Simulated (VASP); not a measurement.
LiF: vibrations by perturbation theory with PBE

The system is LiF.

```
Li F
1.0
     0.00000    2.04731    2.04731
     2.04731    0.00000    2.04731
     2.04731    2.04731    0.00000
Li F
1 1
Cartesian
  0.0000 0.0000 0.0000
  2.0473 2.0473 2.0473
```

```
Program                : VASP 6.6.1
Task                   : vibrations by perturbation theory
Functional             : PBE
Potentials or basis    : VASP PAW PBE potentials, release 64 (Li_sv, F)
Cutoff                 : 750 eV
k mesh                 : 10 × 10 × 10
Occupations            : gaussian, width 0.01 eV
Spin                   : no spin polarisation
Dipole correction      : no
Further INCAR settings : ALGO = Normal; EDIFF = 1e-08; IBRION = 8; NSW = 1
```

The electronic dielectric tensor (diagonal) is 2.04. The born charges (mean of the diagonal) is Li +1.06; F -1.06 e. The highest phonon frequency at Γ, LO-TO splitting left out is 251 cm⁻¹.

Phonon frequencies in cm⁻¹ (negative: imaginary):
| q point | frequencies |
| --- | --- |
| (0.000, 0.000, 0.000) | -2 -2 -2 251 251 251 |

Electronic dielectric tensor:
```
2.04 0.00 0.00
0.00 2.04 0.00
0.00 0.00 2.04
```

Born effective charge tensors (e):
atom 1, Li
```
1.06 0.00 0.00
0.00 1.06 0.00
0.00 0.00 1.06
```
atom 2, F
```
-1.06  0.00  0.00
 0.00 -1.06  0.00
 0.00  0.00 -1.06
```

Wall time 7.2 min on 1 thread of Intel(R) Xeon(R) Processor (Emerald Rapids), with other jobs on the host, peak memory 0.22 GiB.

Caveat: the cell stands under pressure or tension, which shifts response properties.
